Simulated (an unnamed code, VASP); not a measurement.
## Two plane-wave programs on TaTi3Si8

INCAR

```
SYSTEM = TaTi3Si8
ALGO = Normal
EDIFF = 1E-7
ENCUT = 520
GGA = PE
ISIF = 2
ISMEAR = 0
LASPH = .True.
LCHARG = .False.
LREAL = .False.
LWAVE = .False.
NBANDS = 52
NELM = 100
PREC = Accurate
SIGMA = 0.1
```

Contents of KPOINTS:

```
k-points
0
Gamma
  6 6 8
  0 0 0
```

POSCAR

```
TaTi3Si8
1.0
    4.1436836300     -4.2928984229      0.0000000000
    4.1436836300      4.2928984229      0.0000000000
    0.0000000000      0.0000000000      4.8180566463
Ti Ta Si
3 1 8
Direct
    0.5000000000      0.5000000000      0.0000000000
    0.0000000000      0.5000000000      0.2527304571
    0.5000000000      0.0000000000      0.7472695429
    0.0000000000      0.0000000000      0.5000000000
    0.8359216151      0.8359216151      0.0000000000
    0.3389906306      0.3389906306      0.5000000000
    0.1640783849      0.1640783849      0.0000000000
    0.6610093694      0.6610093694      0.5000000000
    0.6577721020      0.1613691649      0.2453914868
    0.1613691649      0.6577721020      0.7546085132
    0.3422278980      0.8386308351      0.2453914868
    0.8386308351      0.3422278980      0.7546085132
```

Input for the unnamed code:

```yaml
crystal:
  lattice:
    - [4.14368363, -4.2928984229, 0.0]
    - [4.14368363, 4.2928984229, 0.0]
    - [0.0, 0.0, 4.8180566463]
  atoms:
    - { symbol: Ti, position: [0.5, 0.5, 0.0] }
    - { symbol: Ti, position: [0.0, 0.5, 0.2527304571] }
    - { symbol: Ti, position: [0.5, 0.0, 0.7472695429] }
    - { symbol: Ta, position: [0.0, 0.0, 0.5] }
    - { symbol: Si, position: [0.8359216151, 0.8359216151, 0.0] }
    - { symbol: Si, position: [0.3389906306, 0.3389906306, 0.5] }
    - { symbol: Si, position: [0.1640783849, 0.1640783849, 0.0] }
    - { symbol: Si, position: [0.6610093694, 0.6610093694, 0.5] }
    - { symbol: Si, position: [0.657772102, 0.1613691649, 0.2453914868] }
    - { symbol: Si, position: [0.1613691649, 0.657772102, 0.7546085132] }
    - { symbol: Si, position: [0.342227898, 0.8386308351, 0.2453914868] }
    - { symbol: Si, position: [0.8386308351, 0.342227898, 0.7546085132] }
basis:
  ecutwfc: 420
kpoints:
  mp_grid: { grid: [6, 6, 8] }
  band_path:
    path:
      - [[0.0, 0.0, 0.0], [-0.5, 0.5, 0.0], [-0.48292278, 0.51707722, 0.0]]
      - [[0.48292278, 0.48292278, 0.0], [0.0, 0.0, 0.0], [0.0, 0.0, 0.5], [0.48292278, 0.48292278, 0.5]]
      - [[-0.48292278, 0.51707722, 0.5], [-0.5, 0.5, 0.5], [-0.5, 0.5, 0.0]]
      - [[0.0, 0.0, 0.0], [0.0, 0.5, 0.0], [0.0, 0.5, 0.5], [0.0, 0.0, 0.5], [-0.5, 0.5, 0.5]]
    npoints: 10
hamiltonian:
  xc: pbe
scf:
  occupations: { method: gaussian, width: 0.1 }
  n_extra_bands: 30
output:
  forces: true
  stress: true
  eigenvalues: true
  populations: true
  dos: { projected: true, de: 0.02, nscf_kmesh: { grid: [8, 8, 10] } }
  bader: false
  write_density: true
  write_potential: true
  elf: true
  volumetric_format: npy
```

Alike in both runs: task single point; functional PBE; k mesh 6 × 6 × 8; occupations gaussian, width 0.1 eV; no spin polarisation.

```csv
,VASP,unnamed code
version,VASP 6.6.1,unnamed code
potentials or method,"VASP PAW PBE potentials, release 64 (Ti_sv, Ta_pv, Si)","scalar-relativistic, plane waves, PAW"
plane-wave cutoff (eV),520,420
valence electrons in the cell,79,81
```

|  | VASP | unnamed code | unnamed code less VASP |
| --- | --- | --- | --- |
| gap on the k mesh at the Fermi level (eV) | none | none | - |
| pressure (GPa) | 0.0 | 0.0 | +0.01 |

A gap of «none» marks a metal or a gap that the smearing closes. VASP's potentials hold 79 valence electrons a cell and the unnamed code's 81, so a difference there can come from the potentials and not from the codes.

Spin-orbit coupling is off throughout.

Time and hardware:

|  | unnamed code | VASP |
| --- | --- | --- |
| wall time | 94 s | not given |
| run on | 4 threads | 1 core |
| processor | Intel Xeon at 2.7 GHz | Intel Xeon Platinum 8259CL (Skylake/Cascade Lake) |
| launch command | `dft run input.yaml --threads 4 --pin off --max-ram 8192MiB --backend cpu --events-out ev --progress --plain --runs-dir out` | `mpirun -np 1 vasp_std > vasp.out` |

Each time is that of a single run on a shared host, so it is rough. A time includes anything else that the run computed. The unnamed code was a development build.
